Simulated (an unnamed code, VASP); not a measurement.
Zr in VASP and in the unnamed code

File INCAR:

```
SYSTEM = Zr
ALGO = Normal
EDIFF = 1E-6
ENCUT = 520
GGA = RP
ISIF = 2
ISMEAR = -1
LASPH = .TRUE.
LCHARG = .FALSE.
LREAL = .FALSE.
LWAVE = .FALSE.
NBANDS = 19
NELM = 60
PREC = Accurate
SIGMA = 0.1
```

Contents of KPOINTS:

```
k-points
0
G
  13 13 7
  0 0 0
```

POSCAR

```
Zr
1.0
   -1.8225418969      2.2199458078      1.6274670949
    2.2199458078     -1.8225418969      1.6274670949
    3.6802980219      3.6802980219     -0.8996211041
Zr
2
Direct
    0.0416033148      0.9583966852      1.0000000000
    0.7083966852      0.2916033148      0.5000000000
```

Input for the unnamed code:

```yaml
crystal:
  lattice:
    - [-1.8225418969, 2.2199458078, 1.6274670949]
    - [2.2199458078, -1.8225418969, 1.6274670949]
    - [3.6802980219, 3.6802980219, -0.8996211041]
  atoms:
    - { symbol: Zr, position: [0.0416033148, 0.9583966852, 1.0] }
    - { symbol: Zr, position: [0.7083966852, 0.2916033148, 0.5] }
hamiltonian:
  xc: rpbe
  pseudopotentials:
    kind: paw
    paw:
      Zr: "pseudopotentials/Zr.paw"
basis:
  ecutwfc: 420
  fft_grid_basis: typed
kpoints:
  mp_grid: { grid: [13, 13, 7], shift: [0, 0, 0] }
magnetization:
  spin_polarized: false
scf:
  occupations: { method: fermi_dirac, width: 0.1 }
  lower_state_search: "off"
output:
  stress: true
```

Alike in both runs: task single point; functional RPBE; k mesh 13 × 13 × 7; occupations fermi-dirac, width 0.1 eV; no spin polarisation.

|  | VASP | unnamed code |
| --- | --- | --- |
| version | VASP 6.6.1 | unnamed code |
| potentials or method | VASP PAW PBE potentials, release 64 (Zr_sv) | plane waves (420 eV) with PAW, scalar-relativistic |
| plane-wave cutoff (eV) | 520 | 420 |
| valence electrons in the cell | 24 | 24 |

|  | VASP | unnamed code | unnamed code less VASP |
| --- | --- | --- | --- |
| pressure (GPa) | -3.3 | -3.3 | +0.01 |
| traceless stress, the component that is largest in VASP (GPa) | -0.09 | -0.08 | +0.003 |

VASP's potentials were made for PBE, not for RPBE. With one functional, cell and mesh, what is left measures potentials, basis and numerics.

Run times:

|  | VASP | unnamed code |
| --- | --- | --- |
| wall time | not given | 3 s |
| run on | 1 core | 2 threads |
| processor | Intel Xeon 8259CL | Intel Xeon 6975P-C (Granite Rapids) |
| launch command | `mpirun -np 1 vasp_std > vasp.out` | not recorded |

Each run was timed once on a host shared with other jobs, which can slow it. A time includes anything else that the run computed. The unnamed code was a development build.
